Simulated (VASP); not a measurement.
Here is a VASP 6.6.1 calculation.

File INCAR:

```
SYSTEM = Bi
PREC = Accurate
ENCUT = 500
EDIFF = 1E-6
ISMEAR = -1
SIGMA = 0.05
LREAL = .False.
LASPH = .True.
NELM = 120
ALGO = Normal
ISIF = 2
LWAVE = .False.
LCHARG = .True.
GGA = PS
LELF = .True.
LVHAR = .True.
NBANDS = 22
GGA_COMPAT = .False.
```

File KPOINTS:

```
regular mesh
0
Gamma
  6 6 6
  0 0 0
```

File POSCAR:

```
Bi
1.0
    0.0000000000      3.5850349968      3.5850349968
    3.5850349968      0.0000000000      3.5850349968
    3.5850349968      3.5850349968      0.0000000000
Bi
2
Direct
    0.0000000000      0.0000000000      0.0000000000
    0.2500000000      0.2500000000      0.2500000000
```

Potentials or basis: VASP PAW PBE potentials, release 64 (Bi_d).

Run with:

```sh
$ cat potpaw_PBE.64/Bi_d/POTCAR > POTCAR
$ mpirun -np 1 vasp_std > vasp.out
```

(1) Estimate the pressure.

(2) Predict the band gap on the k mesh.

Results:

(1) -0.1 GPa.

(2) zero (bands 15 and 16 overlap by 0.76 eV).

Caveat: the PAW data sets were made with another functional, which shifts forces and pressure a little; spin-orbit coupling is left out, which moves the levels of the heavy elements.

Timing: the PBEsol single point behind this (2 atoms in its input) needed 72 s of wall time on one MPI rank of Intel Xeon (Emerald Rapids). The host was shared, so the time is rough.
